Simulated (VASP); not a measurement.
Runs of VASP 6.6.1 on Cd2I3. The structure is that of space group P4/mmm (No. 123), or close to it. The cells are those of the table. The cell was generated, and may not be a known phase.

```csv
task,cell,k mesh,cutoff (eV),gap on the mesh (eV),pressure (GPa),relaxed volume (Å³/atom)
relaxation of cell and atoms,"relaxed from a = 6.252, b = 6.252, c = 5.842 Å, 5 atoms",6 × 6 × 6,600,none,0.0,45.16
single point,"a = 5.910, b = 5.910, c = 6.120 Å, 5 atoms",4 × 4 × 4,520,none,(a),-
single point,"a = 6.085, b = 6.085, c = 6.103 Å, 5 atoms",6 × 6 × 6,520,none,0.0,-
single point,"a = 6.252, b = 6.252, c = 5.842 Å, 5 atoms",4 × 4 × 4,520,none,0.1,-
relaxation of cell and atoms,"relaxed from a = 5.910, b = 5.910, c = 6.120 Å, 5 atoms",4 × 4 × 4,600,none,-0.1,46.77
```

Alike in all rows: level PBE; potentials or basis VASP PAW PBE potentials, release 64 (Cd, I); no spin polarisation; smearing gaussian 0.1 eV.

Problem. Fill in the values left out.

Solution. (a) 1.1.

Caveats: spin-orbit coupling is left out, which moves the levels of the heavy elements; an odd number of electrons without spin polarisation forces a metal; a magnetic or distorted state may lie lower.

A k mesh can miss the band edges, and the runs leave out spin-orbit coupling on Cd, I.

A gap of «none» marks levels without a gap at the run's occupations.

Wall time of the runs with 5 atoms in the input: PBE single point (3 runs), 57 s to 2.3 min each; PBE cell relaxation (2 runs), 5.4 to 11 min each. They ran on one MPI rank of Intel Xeon 6975P-C (Granite Rapids). Launch command: `mpirun -np 1 vasp_std > vasp.out`. This isn't a like-for-like benchmark. The hosts were shared with other jobs, which can slow a run.
